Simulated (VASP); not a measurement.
Input of a VASP 6.6.1 run:

INCAR

```
SYSTEM = TiN
  PREC = Accurate
  ENCUT = 520
  EDIFF = 1E-7
  ISMEAR = 0
  SIGMA = 0.15
  LREAL = .False.
  LASPH = .True.
  NELM = 150
  ALGO = Normal
  ISIF = 2
  LWAVE = .False.
  LCHARG = .False.
  ISPIN = 2
  MAGMOM = 0.25 0
  LORBIT = 11
  NUPDOWN = 0.25
  LMAXMIX = 4
  GGA = PE
  NBANDS = 20
```

File KPOINTS:

```
Automatic mesh
0
Gamma
  20 20 20
  0 0 0
```

Contents of POSCAR:

```
TiN
1.0
    0.0000000000      2.1512702067      2.1512702067
    2.1512702067      0.0000000000      2.1512702067
    2.1512702067      2.1512702067      0.0000000000
Ti N
1 1
Direct
    0.0000000000      0.0000000000      0.0000000000
    0.5000000000      0.5000000000      0.5000000000
```

Potentials or basis: VASP PAW PBE potentials, release 64 (Ti_sv, N).

Run with:

```console
$ cat potpaw_PBE.64/Ti_sv/POTCAR potpaw_PBE.64/N/POTCAR > POTCAR
$ mpirun -np 1 vasp_std > vasp.out
```

(1) What does it give for the pressure?

Results:

(1) -9.0 GPa.

Caveat: the cell stands under tension; the total moment is fixed, so each spin has its own Fermi level and the state may be an excited one.

Time and hardware: the PBE single point behind this (2 atoms in its input) took 2 min of wall time on one MPI rank of Intel Xeon Platinum 8488C (Sapphire Rapids). The host was shared, so the time is rough.
